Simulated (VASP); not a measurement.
# B2Pd3 (Pm-3m) in VASP: single point with PBE

Aim: the single point of B2Pd3 with PBE.

Program: VASP 6.6.1. These are calculated values, not measurements. Logs are shortened: lines on timing, memory, paths and dates and some standing lists are left out, and cuts for length are marked.

**1. The cell of the first run**

Symmetry: Pm-3m, No. 221, cubic system. The conventional cell has a = 3.944 Å, b = 3.944 Å, c = 3.944 Å, α = 90.00°, β = 90.00°, γ = 90.00°. B (site symmetry m-3m) has 12 Pd at 2.79 Å and 8 B at 3.42 Å within 3.7 Å. B (site symmetry m-3m) has 6 Pd at 1.97 Å within 2.6 Å. Pd (site symmetry 4/mmm) has 2 B at 1.97 Å within 2.6 Å.

The cell was generated, and may not be a known phase.

**2. Single point, PBE**

INCAR reads:

```
  PREC = Accurate
  ENCUT = 500
  EDIFF = 1E-6
  ISMEAR = 0
  SIGMA = 0.1
  LREAL = False
  LASPH = True
  NELM = 120
  ALGO = Normal
  ISIF = 2
  LWAVE = False
  LCHARG = True
  GGA = PE
  LELF = True
  LVHAR = True
  NBANDS = 26
  GGA_COMPAT = False
```

KPOINTS reads:

```
regular mesh
0
Gamma
  4 4 4
```

POSCAR reads:

```
B2Pd3
1.0
    3.9436542600      0.0000000000      0.0000000000
    0.0000000000      3.9436542600      0.0000000000
    0.0000000000      0.0000000000      3.9436542600
B Pd
2 3
Direct
    0.0000000000      0.0000000000      0.0000000000
    0.5000000000      0.5000000000      0.5000000000
    0.0000000000      0.5000000000      0.5000000000
    0.5000000000      0.0000000000      0.5000000000
    0.5000000000      0.5000000000      0.0000000000
```

Potentials or basis: VASP PAW PBE potentials, release 64 (B, Pd).

The run is started by

```sh
$ cat potpaw_PBE.64/B/POTCAR potpaw_PBE.64/Pd/POTCAR > POTCAR
$ mpirun -np 1 vasp_std > vasp.out
```

OUTCAR:

```text
PREC = Accurate
   ENCUT = 500
   EDIFF = 1E-6
   ISMEAR = 0
   LREAL = False
   LASPH = True
   NELM = 120
   ISIF = 2
   GGA = PE

 ion  position               nearest neighbor table
   1  0.000  0.000  0.000-   3 2.79   4 2.79   5 2.79   3 2.79   4 2.79   3 2.79   5 2.79   3 2.79
                             4 2.79   5 2.79   4 2.79   5 2.79
   2  0.500  0.500  0.500-   3 1.97   4 1.97   5 1.97   5 1.97   4 1.97   3 1.97
   3  0.000  0.500  0.500-   2 1.97   2 1.97   4 2.79   5 2.79   1 2.79   5 2.79   1 2.79   4 2.79
                             1 2.79   1 2.79   4 2.79   5 2.79   5 2.79   4 2.79
   4  0.500  0.000  0.500-   2 1.97   2 1.97   3 2.79   5 2.79   1 2.79   5 2.79   1 2.79   3 2.79
                             5 2.79   5 2.79   1 2.79   3 2.79   1 2.79   3 2.79
   5  0.500  0.500  0.000-   2 1.97   2 1.97   3 2.79   4 2.79   1 2.79   3 2.79   4 2.79   1 2.79
                             4 2.79   4 2.79   1 2.79   3 2.79   3 2.79   1 2.79

  LATTYP: Found a simple cubic cell.
 ALAT       =     3.9436542600

  Lattice vectors:

 A1 = (   3.9436542600,   0.0000000000,   0.0000000000)
 A2 = (   0.0000000000,   3.9436542600,   0.0000000000)
 A3 = (   0.0000000000,   0.0000000000,   3.9436542600)

Analysis of symmetry for initial positions (statically):
=====================================================================
 Subroutine PRICEL returns:
 Original cell was already a primitive cell.

 Routine SETGRP: Setting up the symmetry group for a
 simple cubic supercell.

 Subroutine GETGRP returns: Found 48 space group operations
 (whereof 48 operations were pure point group operations)
 out of a pool of 48 trial point group operations.

The static configuration has the point symmetry O_h .

Analysis of symmetry for dynamics (positions and initial velocities):
=====================================================================
 Subroutine PRICEL returns:
 Original cell was already a primitive cell.

 Routine SETGRP: Setting up the symmetry group for a
 simple cubic supercell.

 Subroutine GETGRP returns: Found 48 space group operations
 (whereof 48 operations were pure point group operations)
 out of a pool of 48 trial point group operations.

The dynamic configuration has the point symmetry O_h .

 Subroutine INISYM returns: Found 48 space group operations
 (whereof 48 operations are pure point group operations),
 and found     1 'primitive' translations

----------------------------------------------------------------------------------------

                                     Primitive cell

  volume of cell :      61.3333

  direct lattice vectors                    reciprocal lattice vectors
     3.943654260  0.000000000  0.000000000     0.253571924  0.000000000  0.000000000
     0.000000000  3.943654260  0.000000000     0.000000000  0.253571924  0.000000000
     0.000000000  0.000000000  3.943654260     0.000000000  0.000000000  0.253571924

  length of vectors
     3.943654260  3.943654260  3.943654260     0.253571924  0.253571924  0.253571924

  position of ions in fractional coordinates (direct lattice)
     0.000000000  0.000000000  0.000000000
     0.500000000  0.500000000  0.500000000
     0.000000000  0.500000000  0.500000000
     0.500000000  0.000000000  0.500000000
     0.500000000  0.500000000  0.000000000

  ion indices of the primitive-cell ions
   primitive index   ion index
                 1           1
                 2           2
                 3           3
                 4           4
                 5           5

----------------------------------------------------------------------------------------

 KPOINTS: regular mesh

Automatic generation of k-mesh.
 Grid dimensions read from file:
 generate k-points for:    4    4    4

 Generating k-lattice:

  Cartesian coordinates                     Fractional coordinates (reciprocal lattice)
     0.063392981  0.000000000  0.000000000     0.250000000  0.000000000  0.000000000
     0.000000000  0.063392981  0.000000000     0.000000000  0.250000000  0.000000000
     0.000000000  0.000000000  0.063392981     0.000000000  0.000000000  0.250000000

  Length of vectors
     0.063392981  0.063392981  0.063392981

  Shift w.r.t. Gamma in fractional coordinates (k-lattice)
     0.000000000  0.000000000  0.000000000

 Subroutine IBZKPT returns following result:
 ===========================================

 Found     10 irreducible k-points:

 Following reciprocal coordinates:
            Coordinates               Weight
  0.000000  0.000000  0.000000      1.000000
  0.250000  0.000000  0.000000      6.000000
  0.500000  0.000000  0.000000      3.000000
  0.250000  0.250000  0.000000     12.000000
  0.500000  0.250000  0.000000     12.000000
  0.500000  0.500000  0.000000      3.000000
  0.250000  0.250000  0.250000      8.000000
  0.500000  0.250000  0.250000     12.000000
  0.500000  0.500000  0.250000      6.000000
  0.500000  0.500000  0.500000      1.000000
   k-points           NKPTS =     10   k-points in BZ     NKDIM =     10   number of bands    NBANDS=     26
   number of dos      NEDOS =    301   number of ions     NIONS =      5
   total plane-waves  NPLWV =  27000
   dimension x,y,z NGX =    30 NGY =   30 NGZ =   30
   dimension x,y,z NGXF=    60 NGYF=   60 NGZF=   60
   ions per type =               2   3
   NGX,Y,Z   is equivalent  to a cutoff of  12.65, 12.65, 12.65 a.u.
   NGXF,Y,Z  is equivalent  to a cutoff of  25.29, 25.29, 25.29 a.u.
 SYSTEM =  unknown system
   PREC   = accura    normal or accurate (medium, high low for compatibility)
   ISTART =      0    job   : 0-new  1-cont  2-samecut
   ICHARG =      2    charge: 1-file 2-atom 10-const
   ISPIN  =      1    spin polarized calculation?
   LNONCOLLINEAR =      F non collinear calculations
   LSORBIT =      F    spin-orbit coupling
   LASPH  =      T    aspherical Exc in radial PAW
   ENCUT  =  500.0 eV  36.75 Ry    6.06 a.u.   7.19  7.19  7.19*2*pi/ulx,y,z
   NELM   =    120;   NELMIN=  2; NELMDL= -5     # of ELM steps
   EDIFF  = 0.1E-05   stopping-criterion for ELM
   LREAL  =      F    real-space projection
   EDIFFG = 0.1E-04   stopping-criterion for IOM
   NSW    =      0    number of steps for IOM
   IBRION =     -1    ionic relax: 0-MD 1-quasi-New 2-CG
   NFREE  =      0    steps in history (QN), initial steepest desc. (CG)
   ISIF   =      2    stress and relaxation
   ISYM   =      2    0-nonsym 1-usesym 2-fastsym
   POTIM  = 0.5000    time-step for ionic-motion
   TEBEG  =    0.0;   TEEND  =   0.0 temperature during run
   PSTRESS=    0.0 pullay stress
   NELECT =      36.0000    total number of electrons
   NUPDOWN=      -1.0000    fix difference up-down
   EMIN   =  10.00;   EMAX   =-10.00  energy-range for DOS
   EFERMI =   0.00;   METHOD = LEGACY
   ISMEAR =     0;   SIGMA  =   0.10  broadening in eV -4-tet -1-fermi 0-gaus
   EFERMI_NEDOS =   21; number of points for ismear=-14 and -15
   IALGO  =     38    algorithm
   IMIX   =      4    mixing-type and parameters
     AMIX     =   0.40;   BMIX     =  1.00
     AMIX_MAG =   1.60;   BMIX_MAG =  1.00
  volume/ion in A,a.u.               =      12.27        82.78
  Fermi-wavevector in a.u.,A,eV,Ry     =   1.370703  2.590254 25.563005  1.878828
  Thomas-Fermi vector in A             =   2.496466
   LORBIT       =      0    0 simple, 1 ext, 2 COOP (PROOUT), +10 PAW based schemes
   GGA     = PE    functional components
   LHFCALC =     F    Hartree Fock is set to
   AEXX    =    0.0000 exact exchange contribution
   IVDW    =     0    specifies the selected vdW correction
   LEPSILON=     F    determine dielectric tensor
   LRPA    =     F    only Hartree local field effects (RPA)
 non-spin polarized calculation
 Gauss-broadening in eV      SIGMA  =   0.10
  energy-cutoff  :      500.00
  volume of cell :       61.33
 maximum number of plane-waves:      1596
 NGX is ok and might be reduce to    30

 number of electron      36.0000011 magnetization

 Free energy of the ion-electron system (eV)
  ---------------------------------------------------
  ext. energy  EPLUGINS =         0.00000000
  ---------------------------------------------------
  free energy    TOTEN  =       -25.43556833 eV

  energy without entropy =      -25.41054045  energy(sigma->0) =      -25.42305439

 E-fermi :   9.4604     XC(G=0): -12.5710

 val. band max:        9.4112606309   @ k =   0.2500   0.2500   0.2500
 cond. band min:       9.4943202117   @ k =   0.5000   0.2500   0.0000
 fundamental gap:      0.0830595807
 Fermi energy:         9.4604436058

 k-point     1 :       0.0000    0.0000    0.0000
  band No.  band energies     occupation
      1      -2.8341      2.00000
      2       0.5887      2.00000
      3       3.4510      2.00000
      4       3.4510      2.00000
      5       3.4510      2.00000
      6       4.5403      2.00000
[... 18 lines left out ...]
     25      16.5908      0.00000
     26      20.9885      0.00000

 k-point     2 :       0.2500    0.0000    0.0000
  band No.  band energies     occupation
      1      -2.3214      2.00000
      2       1.0146      2.00000
      3       3.5601      2.00000
      4       3.6489      2.00000
      5       3.6489      2.00000
      6       3.9892      2.00000
[... 18 lines left out ...]
     25      18.0135      0.00000
     26      19.7081      0.00000

 k-point     3 :       0.5000    0.0000    0.0000
  band No.  band energies     occupation
      1      -1.5526      2.00000
      2       1.4373      2.00000
      3       2.7334      2.00000
      4       3.4516      2.00000
      5       3.6822      2.00000
      6       4.1851      2.00000
[... 166 lines left out ...]
 k-point     9 :       0.5000    0.5000    0.2500
  band No.  band energies     occupation
      1       0.3624      2.00000
      2       1.2317      2.00000
      3       1.2317      2.00000
      4       1.9057      2.00000
      5       2.8529      2.00000
      6       4.9575      2.00000
[... 18 lines left out ...]
     25      18.2789      0.00000
     26      18.2789      0.00000

 k-point    10 :       0.5000    0.5000    0.5000
  band No.  band energies     occupation
      1       0.9652      2.00000
      2       0.9652      2.00000
      3       0.9652      2.00000
      4       1.6374      2.00000
      5       2.3603      2.00000
      6       5.3759      2.00000
[... 18 lines left out ...]
     25      18.1170      0.00000
     26      18.1170      0.00000

------------------------ aborting loop because EDIFF is reached ----------------------------------------

  FORCE on cell =-STRESS in cart. coord.  units (eV):
  Direction    XX          YY          ZZ          XY          YZ          ZX
  --------------------------------------------------------------------------------------
  -------------------------------------------------------------------------------------
  Total        7.9975750      7.9975750      7.9975750     -0.0000000     -0.0000000      0.0000000
  in kB      208.9163368    208.9163368    208.9163368     -0.0000000     -0.0000000      0.0000000
  external PRESSURE =     208.9163368 kB  Pullay stress =       0.0000000 kB

 VOLUME and BASIS-vectors are now :
 -----------------------------------------------------------------------------
  energy-cutoff  :      500.00
  volume of cell :       61.33
      direct lattice vectors                 reciprocal lattice vectors
     3.943654260  0.000000000  0.000000000     0.253571924  0.000000000  0.000000000
     0.000000000  3.943654260  0.000000000     0.000000000  0.253571924  0.000000000
     0.000000000  0.000000000  3.943654260     0.000000000  0.000000000  0.253571924

 POSITION                                       TOTAL-FORCE (eV/Angst)
 -----------------------------------------------------------------------------------
      0.00000      0.00000      0.00000         0.000000      0.000000      0.000000
      1.97183      1.97183      1.97183         0.000000      0.000000      0.000000
      0.00000      1.97183      1.97183         0.000000      0.000000      0.000000
      1.97183      0.00000      1.97183         0.000000      0.000000      0.000000
      1.97183      1.97183      0.00000         0.000000      0.000000      0.000000
 -----------------------------------------------------------------------------------
    total drift:                                0.000000      0.000000     -0.000000

  FREE ENERGIE OF THE ION-ELECTRON SYSTEM (eV)
  ---------------------------------------------------
  free  energy   TOTEN  =       -25.4355683320 eV

  energy  without entropy=      -25.4105404450  energy(sigma->0) =      -25.42305439
```

Wall time 16 s (1 thread of Intel Xeon 8481C, shared host); peak memory 0.17 GiB.

Results:

```
Free energy            : -25.4356 eV
Pressure               : 20.9 GPa
Band gap on the k mesh : zero (bands 18 and 19 overlap by 2.35 eV)
```

Levels at points of the mesh, in eV from the Fermi level:
```
           k point  band 16  band 17  band 18  band 19  band 20  band 21
(0.00, 0.00, 0.00)    -1.32    -1.32    -1.32    -1.14     1.09     1.21
(0.50, 0.00, 0.00)    -2.18    -1.32     0.94     1.44     1.44     2.05
(0.50, 0.50, 0.00)    -2.16    -1.83    -0.43    -0.43     3.16     3.34
(0.50, 0.50, 0.50)    -2.25    -1.40    -1.40    -1.40    -0.71     2.88
```

Caveat: the k points lie up to 0.40 Å⁻¹ apart, too coarse for converged energies and pressures of a metal.

The gap in the log of VASP goes by the Fermi energy; the results here count the filled bands.